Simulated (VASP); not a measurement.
# BiAs (zincblende type) (F-43m) in VASP: further runs

Aim: see how the results for BiAs (zincblende type) move with the level of theory and the settings. Levels: PBE, LDA. Tasks: single point.

Program: VASP 6.6.1. These are calculated values, not measurements. Logs are shortened: lines on timing, memory, paths and dates and some standing lists are left out, and cuts for length are marked.

## 1. The cell of the first run

Symmetry: F-43m, No. 216, cubic system. Conventional cell: a = 6.706 Å, b = 6.706 Å, c = 6.706 Å, α = 90.00°, β = 90.00°, γ = 90.00°. Bi (site symmetry -43m) has 4 As at 2.90 Å within 3.8 Å. As (site symmetry -43m) has 4 Bi at 2.90 Å within 3.8 Å.

## 2. Single point, PBE

INCAR reads:

```
SYSTEM = BiAs
PREC = Accurate
ENCUT = 520
EDIFF = 1E-6
ISMEAR = -1
SIGMA = 0.03
LREAL = .FALSE.
LASPH = .TRUE.
NELM = 60
ALGO = Normal
ISIF = 2
LWAVE = .FALSE.
LCHARG = .FALSE.
GGA = PE
NBANDS = 17
```

KPOINTS reads:

```
regular mesh
0
G
  10 10 10
  0 0 0
```

POSCAR reads:

```
BiAs
1.0
    0.0000000000      3.3528526290      3.3528526290
    3.3528526290      0.0000000000      3.3528526290
    3.3528526290      3.3528526290      0.0000000000
Bi As
1 1
Direct
    0.0000000000      0.0000000000      0.0000000000
    0.2500000000      0.2500000000      0.2500000000
```

Potentials or basis: VASP PAW PBE potentials, release 64 (Bi_d, As).

On the command line:

```
$ cat potpaw_PBE.64/Bi_d/POTCAR potpaw_PBE.64/As/POTCAR > POTCAR
$ mpirun -np 1 vasp_std > vasp.out
```

OUTCAR:

```text
SYSTEM = BiAs
   PREC = Accurate
   ENCUT = 520
   EDIFF = 1E-6
   ISMEAR = -1
   LREAL = .FALSE.
   LASPH = .TRUE.
   NELM = 60
   ISIF = 2
   GGA = PE

 ion  position               nearest neighbor table
   1  0.000  0.000  0.000-   2 2.90   2 2.90   2 2.90   2 2.90
   2  0.250  0.250  0.250-   1 2.90   1 2.90   1 2.90   1 2.90

  LATTYP: Found a face centered cubic cell.
 ALAT       =     6.7057052580

  Lattice vectors:

 A1 = (   0.0000000000,   3.3528526290,   3.3528526290)
 A2 = (   3.3528526290,   0.0000000000,   3.3528526290)
 A3 = (   3.3528526290,   3.3528526290,   0.0000000000)

Analysis of symmetry for initial positions (statically):
=====================================================================
 Subroutine PRICEL returns:
 Original cell was already a primitive cell.

 Routine SETGRP: Setting up the symmetry group for a
 face centered cubic supercell.

 Subroutine GETGRP returns: Found 24 space group operations
 (whereof 24 operations were pure point group operations)
 out of a pool of 48 trial point group operations.

The static configuration has the point symmetry T_d .

Analysis of symmetry for dynamics (positions and initial velocities):
=====================================================================
 Subroutine PRICEL returns:
 Original cell was already a primitive cell.

 Routine SETGRP: Setting up the symmetry group for a
 face centered cubic supercell.

 Subroutine GETGRP returns: Found 24 space group operations
 (whereof 24 operations were pure point group operations)
 out of a pool of 48 trial point group operations.

The dynamic configuration has the point symmetry T_d .

 Subroutine INISYM returns: Found 24 space group operations
 (whereof 24 operations are pure point group operations),
 and found     1 'primitive' translations

----------------------------------------------------------------------------------------

                                     Primitive cell

  volume of cell :      75.3830

  direct lattice vectors                    reciprocal lattice vectors
     0.000000000  3.352852629  3.352852629    -0.149126745  0.149126745  0.149126745
     3.352852629  0.000000000  3.352852629     0.149126745 -0.149126745  0.149126745
     3.352852629  3.352852629  0.000000000     0.149126745  0.149126745 -0.149126745

  length of vectors
     4.741649661  4.741649661  4.741649661     0.258295100  0.258295100  0.258295100

  position of ions in fractional coordinates (direct lattice)
     0.000000000  0.000000000  0.000000000
     0.250000000  0.250000000  0.250000000

  ion indices of the primitive-cell ions
   primitive index   ion index
                 1           1
                 2           2

----------------------------------------------------------------------------------------

 KPOINTS: regular mesh

Automatic generation of k-mesh.
 Grid dimensions read from file:
 generate k-points for:   10   10   10

 Generating k-lattice:

  Cartesian coordinates                     Fractional coordinates (reciprocal lattice)
    -0.014912675  0.014912675  0.014912675     0.100000000  0.000000000  0.000000000
     0.014912675 -0.014912675  0.014912675     0.000000000  0.100000000  0.000000000
     0.014912675  0.014912675 -0.014912675     0.000000000  0.000000000  0.100000000

  Length of vectors
     0.025829510  0.025829510  0.025829510

  Shift w.r.t. Gamma in fractional coordinates (k-lattice)
     0.000000000  0.000000000  0.000000000

 Subroutine IBZKPT returns following result:
 ===========================================

 Found     47 irreducible k-points:

 Following reciprocal coordinates:
            Coordinates               Weight
  0.000000  0.000000  0.000000      1.000000
  0.100000  0.000000  0.000000      8.000000
  0.200000  0.000000  0.000000      8.000000
  0.300000  0.000000  0.000000      8.000000
  0.400000  0.000000  0.000000      8.000000
  0.500000  0.000000  0.000000      4.000000
[... 16 lines left out ...]
  0.300000  0.300000  0.000000      6.000000
  0.400000  0.300000  0.000000     24.000000
 [... further k-points ...]
   k-points           NKPTS =     47   k-points in BZ     NKDIM =     47   number of bands    NBANDS=     17
   number of dos      NEDOS =    301   number of ions     NIONS =      2
   total plane-waves  NPLWV =  46656
   dimension x,y,z NGX =    36 NGY =   36 NGZ =   36
   dimension x,y,z NGXF=    72 NGYF=   72 NGZF=   72
   ions per type =               1   1
   NGX,Y,Z   is equivalent  to a cutoff of  12.62, 12.62, 12.62 a.u.
   NGXF,Y,Z  is equivalent  to a cutoff of  25.24, 25.24, 25.24 a.u.
 SYSTEM =  BiAs
   PREC   = accura    normal or accurate (medium, high low for compatibility)
   ISTART =      0    job   : 0-new  1-cont  2-samecut
   ICHARG =      2    charge: 1-file 2-atom 10-const
   ISPIN  =      1    spin polarized calculation?
   LNONCOLLINEAR =      F non collinear calculations
   LSORBIT =      F    spin-orbit coupling
   LASPH  =      T    aspherical Exc in radial PAW
   ENCUT  =  520.0 eV  38.22 Ry    6.18 a.u.   8.82  8.82  8.82*2*pi/ulx,y,z
   NELM   =     60;   NELMIN=  2; NELMDL= -5     # of ELM steps
   EDIFF  = 0.1E-05   stopping-criterion for ELM
   LREAL  =      F    real-space projection
   EDIFFG = 0.1E-04   stopping-criterion for IOM
   NSW    =      0    number of steps for IOM
   IBRION =     -1    ionic relax: 0-MD 1-quasi-New 2-CG
   NFREE  =      0    steps in history (QN), initial steepest desc. (CG)
   ISIF   =      2    stress and relaxation
   ISYM   =      2    0-nonsym 1-usesym 2-fastsym
   POTIM  = 0.5000    time-step for ionic-motion
   TEBEG  =    0.0;   TEEND  =   0.0 temperature during run
   PSTRESS=    0.0 pullay stress
   NELECT =      20.0000    total number of electrons
   NUPDOWN=      -1.0000    fix difference up-down
   EMIN   =  10.00;   EMAX   =-10.00  energy-range for DOS
   EFERMI =   0.00;   METHOD = LEGACY
   ISMEAR =    -1;   SIGMA  =   0.03  broadening in eV -4-tet -1-fermi 0-gaus
   EFERMI_NEDOS =   21; number of points for ismear=-14 and -15
   IALGO  =     38    algorithm
   IMIX   =      4    mixing-type and parameters
     AMIX     =   0.40;   BMIX     =  1.00
     AMIX_MAG =   1.60;   BMIX_MAG =  1.00
  volume/ion in A,a.u.               =      37.69       254.35
  Fermi-wavevector in a.u.,A,eV,Ry     =   1.051947  1.987891 15.056094  1.106592
  Thomas-Fermi vector in A             =   2.187010
   LORBIT       =      0    0 simple, 1 ext, 2 COOP (PROOUT), +10 PAW based schemes
   GGA     = PE    functional components
   LHFCALC =     F    Hartree Fock is set to
   AEXX    =    0.0000 exact exchange contribution
   IVDW    =     0    specifies the selected vdW correction
   LEPSILON=     F    determine dielectric tensor
   LRPA    =     F    only Hartree local field effects (RPA)
 non-spin polarized calculation
  energy-cutoff  :      520.00
  volume of cell :       75.38
 maximum number of plane-waves:      2085
   NGX = 17   NGY = 17   NGZ = 17

 number of electron      20.0000008 magnetization

 Free energy of the ion-electron system (eV)
  ---------------------------------------------------
  ext. energy  EPLUGINS =         0.00000000
  ---------------------------------------------------
  free energy    TOTEN  =        -8.14433661 eV

  energy without entropy =       -8.14087378  energy(sigma->0) =       -8.14260519

 E-fermi :   3.4203     XC(G=0):  -8.2292

 val. band max:        3.4168764027   @ k =   0.4000   0.3000   0.0000
 cond. band min:       3.4468495831   @ k =  -0.4000   0.5000   0.1000
 fundamental gap:      0.0299731804
 Fermi energy:         3.4202569359

 k-point     1 :       0.0000    0.0000    0.0000
  band No.  band energies     occupation
      1     -19.5293      2.00000
      2     -19.5293      2.00000
      3     -19.5293      2.00000
      4     -19.5121      2.00000
      5     -19.5121      2.00000
      6      -9.4172      2.00000
[... 9 lines left out ...]
     16      10.9582      0.00000
     17      11.8091      0.00000

 k-point     2 :       0.1000    0.0000    0.0000
  band No.  band energies     occupation
      1     -19.5294      2.00000
      2     -19.5288      2.00000
      3     -19.5288      2.00000
      4     -19.5120      2.00000
      5     -19.5120      2.00000
      6      -9.3460      2.00000
[... 9 lines left out ...]
     16      10.5001      0.00000
     17      11.4657      0.00000

 k-point     3 :       0.2000    0.0000    0.0000
  band No.  band energies     occupation
      1     -19.5299      2.00000
      2     -19.5277      2.00000
      3     -19.5277      2.00000
      4     -19.5118      2.00000
      5     -19.5118      2.00000
      6      -9.1404      2.00000
[... 9 lines left out ...]
     16      10.1350      0.00000
     17      11.1423      0.00000

 k-point     4 :       0.3000    0.0000    0.0000
  band No.  band energies     occupation
      1     -19.5306      2.00000
      2     -19.5266      2.00000
      3     -19.5266      2.00000
      4     -19.5115      2.00000
      5     -19.5115      2.00000
      6      -8.8309      2.00000
[... 9 lines left out ...]
     16      10.2145      0.00000
     17      11.5054      0.00000
[... 343 lines left out ...]
      1     -19.5310      2.00000
      2     -19.5261      2.00000
      3     -19.5257      2.00000
      4     -19.5121      2.00000
      5     -19.5112      2.00000
      6      -8.7113      2.00000
[... 9 lines left out ...]
     16      10.4222      0.00000
     17      12.7483      0.00000

 k-point    23 :       0.3000    0.3000    0.0000
  band No.  band energies     occupation
      1     -19.5345      2.00000
      2     -19.5235      2.00000
      3     -19.5234      2.00000
      4     -19.5136      2.00000
      5     -19.5101      2.00000
      6      -8.5815      2.00000
[... 9 lines left out ...]
     16      11.8448      0.00000
     17      13.9224      0.00000

 k-point    24 :       0.4000    0.3000    0.0000
  band No.  band energies     occupation
      1     -19.5351      2.00000
      2     -19.5226      2.00000
      3     -19.5224      2.00000
      4     -19.5138      2.00000
      5     -19.5098      2.00000
      6      -8.2674      2.00000
[... 9 lines left out ...]
     16      12.0900      0.00000
     17      13.3562      0.00000

 [... further k-points ...]

------------------------ aborting loop because EDIFF is reached ----------------------------------------

  FORCE on cell =-STRESS in cart. coord.  units (eV):
  Direction    XX          YY          ZZ          XY          YZ          ZX
  --------------------------------------------------------------------------------------
  -------------------------------------------------------------------------------------
  Total        0.0017856      0.0017856      0.0017856      0.0000000      0.0000000      0.0000000
  in kB        0.0379501      0.0379501      0.0379501      0.0000000      0.0000000      0.0000000
  external PRESSURE =       0.0379501 kB  Pullay stress =       0.0000000 kB

 VOLUME and BASIS-vectors are now :
 -----------------------------------------------------------------------------
  energy-cutoff  :      520.00
  volume of cell :       75.38
      direct lattice vectors                 reciprocal lattice vectors
     0.000000000  3.352852629  3.352852629    -0.149126745  0.149126745  0.149126745
     3.352852629  0.000000000  3.352852629     0.149126745 -0.149126745  0.149126745
     3.352852629  3.352852629  0.000000000     0.149126745  0.149126745 -0.149126745

 POSITION                                       TOTAL-FORCE (eV/Angst)
 -----------------------------------------------------------------------------------
      0.00000      0.00000      0.00000        -0.000000      0.000000      0.000000
      1.67643      1.67643      1.67643         0.000000     -0.000000     -0.000000
 -----------------------------------------------------------------------------------
    total drift:                               -0.000000     -0.000000     -0.000000

  FREE ENERGIE OF THE ION-ELECTRON SYSTEM (eV)
  ---------------------------------------------------
  free  energy   TOTEN  =        -8.1443366072 eV

  energy  without entropy=       -8.1408737790  energy(sigma->0) =       -8.14260519
```

Run time: 85 s. Hardware: 1 thread of Intel Xeon (Emerald Rapids), shared host; peak memory 0.23 GiB.

What came out:

```yaml
Free_energy: -8.1443 eV
Pressure: 0.0 GPa
Band_gap_on_the_k_mesh: zero (bands 10 and 11 overlap by 0.74 eV)
```

Caveat: spin-orbit coupling is left out, which moves the levels of the heavy elements.

## 3. Single point, LDA

INCAR reads:

```
SYSTEM = BiAs
ALGO = Normal ; EDIFF = 1E-6
ENCUT = 520 ; GGA = CA
ISIF = 2 ; ISMEAR = -1
LASPH = .TRUE. ; LCHARG = .FALSE.
LREAL = .FALSE. ; LWAVE = .FALSE.
NBANDS = 17 ; NELM = 100
PREC = Accurate ; SIGMA = 0.03
```

KPOINTS reads:

```
k-points
0
G
  10 10 10
  0 0 0
```

POSCAR is that of step 2.

Potentials or basis: VASP PAW LDA potentials, release 64 (Bi_d, As).

On the command line:

```
$ cat potpaw_LDA.64/Bi_d/POTCAR potpaw_LDA.64/As/POTCAR > POTCAR
$ mpirun -np 1 vasp_std > vasp.out
```

OUTCAR:

```text
SYSTEM = BiAs
   EDIFF = 1E-6
   ENCUT = 520
   GGA = CA
   ISIF = 2
   ISMEAR = -1
   LASPH = .TRUE.
   LREAL = .FALSE.
   NELM = 100
   PREC = Accurate

 ion  position               nearest neighbor table
   1  0.000  0.000  0.000-   2 2.90   2 2.90   2 2.90   2 2.90
   2  0.250  0.250  0.250-   1 2.90   1 2.90   1 2.90   1 2.90

  LATTYP: Found a face centered cubic cell.
 ALAT       =     6.7057052580

  Lattice vectors:

 A1 = (   0.0000000000,   3.3528526290,   3.3528526290)
 A2 = (   3.3528526290,   0.0000000000,   3.3528526290)
 A3 = (   3.3528526290,   3.3528526290,   0.0000000000)

Analysis of symmetry for initial positions (statically):
=====================================================================
 Subroutine PRICEL returns:
 Original cell was already a primitive cell.

 Routine SETGRP: Setting up the symmetry group for a
 face centered cubic supercell.

 Subroutine GETGRP returns: Found 24 space group operations
 (whereof 24 operations were pure point group operations)
 out of a pool of 48 trial point group operations.

The static configuration has the point symmetry T_d .
[... 157 lines left out ...]

  energy without entropy =       -9.27390542  energy(sigma->0) =       -9.27558542

 E-fermi :   3.1602     XC(G=0):  -8.5447

 val. band max:        3.1519332400   @ k =   0.4000   0.3000   0.0000
 cond. band min:       3.1691874927   @ k =  -0.4000   0.5000   0.1000
 fundamental gap:      0.0172542528
 Fermi energy:         3.1602371050

 k-point     1 :       0.0000    0.0000    0.0000
  band No.  band energies     occupation
      1     -19.6696      2.00000
      2     -19.6696      2.00000
      3     -19.6696      2.00000
      4     -19.6496      2.00000
      5     -19.6496      2.00000
      6      -9.6411      2.00000
[... 457 lines left out ...]
      4     -19.6514      2.00000
      5     -19.6472      2.00000
      6      -8.4924      2.00000
[... 9 lines left out ...]
     16      11.8906      0.00000
     17      13.0624      0.00000

 [... further k-points ...]

------------------------ aborting loop because EDIFF is reached ----------------------------------------

  FORCE on cell =-STRESS in cart. coord.  units (eV):
  Direction    XX          YY          ZZ          XY          YZ          ZX
  --------------------------------------------------------------------------------------
  -------------------------------------------------------------------------------------
  Total       -1.2959413     -1.2959413     -1.2959413      0.0000000     -0.0000000     -0.0000000
  in kB      -27.5437158    -27.5437158    -27.5437158      0.0000000     -0.0000000     -0.0000000
  external PRESSURE =     -27.5437158 kB  Pullay stress =       0.0000000 kB

 VOLUME and BASIS-vectors are now :
 -----------------------------------------------------------------------------
  energy-cutoff  :      520.00
  volume of cell :       75.38
      direct lattice vectors                 reciprocal lattice vectors
     0.000000000  3.352852629  3.352852629    -0.149126745  0.149126745  0.149126745
     3.352852629  0.000000000  3.352852629     0.149126745 -0.149126745  0.149126745
     3.352852629  3.352852629  0.000000000     0.149126745  0.149126745 -0.149126745

 POSITION                                       TOTAL-FORCE (eV/Angst)
 -----------------------------------------------------------------------------------
      0.00000      0.00000      0.00000        -0.000000     -0.000000     -0.000000
      1.67643      1.67643      1.67643         0.000000      0.000000      0.000000
 -----------------------------------------------------------------------------------
    total drift:                               -0.000000     -0.000000     -0.000000

  FREE ENERGIE OF THE ION-ELECTRON SYSTEM (eV)
  ---------------------------------------------------
  free  energy   TOTEN  =        -9.2772654197 eV

  energy  without entropy=       -9.2739054247  energy(sigma->0) =       -9.27558542
```

stdout:

```text
POSCAR found type information on POSCAR BiAs
 POSCAR found :  2 types and       2 ions
 scaLAPACK will be used
 LDA part: xc-table for (Slater(with rela. corr.)+CA(PZ))
 , standard interpolation
 POSCAR, INCAR and KPOINTS ok, starting setup
 FFT: planning ... GRIDC
 FFT: planning ... GRID_SOFT
 FFT: planning ... GRID
 WAVECAR not read
 entering main loop
```

It took 67 s on 1 thread of Intel Xeon (Emerald Rapids), shared host; peak memory 0.21 GiB.

Results:

| Property | Result |
| --- | --- |
| Free energy | -9.2773 eV |
| Pressure | -2.8 GPa |
| Band gap on the k mesh | zero (bands 10 and 11 overlap by 0.80 eV) |

Levels at points of the mesh, in eV from the Fermi level:
```tsv
k point	band 6	band 7	band 8	band 9	band 10	band 11	band 12	band 13	band 14	band 15
(0.00, 0.00, 0.00)	-12.80	-6.99	-1.49	-1.49	-1.49	0.97	0.97	0.97	3.86	7.61
(0.50, 0.00, 0.00)	-11.72	-9.26	-2.49	-2.32	-2.32	2.05	2.05	4.01	5.81	7.10
(0.50, 0.50, 0.00)	-10.80	-10.35	-3.25	-3.25	-0.47	-0.40	4.64	4.64	6.01	7.22
```

Caveat: spin-orbit coupling is left out, which moves the levels of the heavy elements.

## 4. Single point, PBE, non-collinear spin, zero start, spin-orbit coupling

INCAR reads:

```
  PREC = Accurate
  ENCUT = 520
  EDIFF = 1E-6
  ISMEAR = -1
  SIGMA = 0.03
  LREAL = F
  LASPH = T
  NELM = 150
  ALGO = Normal
  ISIF = 2
  LWAVE = F
  LCHARG = F
  MAGMOM = 0 0 0 0 0 0
  LORBIT = 11
  LSORBIT = T
  GGA_COMPAT = F
  LORBMOM = T
  GGA = PE
  NBANDS = 32
```

KPOINTS reads:

```
regular mesh
0
Gamma
  10 10 10
```

POSCAR is that of step 3.

Potentials or basis: VASP PAW PBE potentials, release 64 (Bi_d, As).

On the command line:

```
$ cat potpaw_PBE.64/Bi_d/POTCAR potpaw_PBE.64/As/POTCAR > POTCAR
$ mpirun -np 1 vasp_ncl > vasp.out
```

Wall time 9.5 min (1 thread of Intel Xeon (Emerald Rapids), shared host); peak memory 0.55 GiB.

It converged, with:

- Free energy: -8.9210 eV
- Pressure: 0.5 GPa
- Net moment: 0.00 μB per cell
- Valence electrons inside the program's atomic spheres: Bi 12.74; As 2.69

Moments on the atoms (μB; x, y, z):
```
Bi  0.00 0.00 0.00
As  0.00 0.00 0.00
```

## 5. The runs side by side

| level | potentials or basis | spin | gap on the mesh (eV) | pressure (GPa) |
| --- | --- | --- | --- | --- |
| PBE | VASP PAW PBE potentials, release 64 (Bi_d, As) | off | none | 0.0 |
| LDA | VASP PAW LDA potentials, release 64 (Bi_d, As) | off | none | -2.8 |
| PBE | VASP PAW PBE potentials, release 64 (Bi_d, As) | non-collinear, zero start, SOC | - | 0.5 |

Alike in all rows: task single point; cell a = 4.742 Å, angles 60.0°, 2 atoms; k mesh 10 × 10 × 10; cutoff (eV) 520; smearing fermi-dirac 0.03 eV.

Caveats: spin-orbit coupling is left out, which moves the levels of the heavy elements (at least some runs).

Absolute energies hang on the potentials; compare differences alone.

The gap in the log of VASP goes by the Fermi energy; the results here count the filled bands.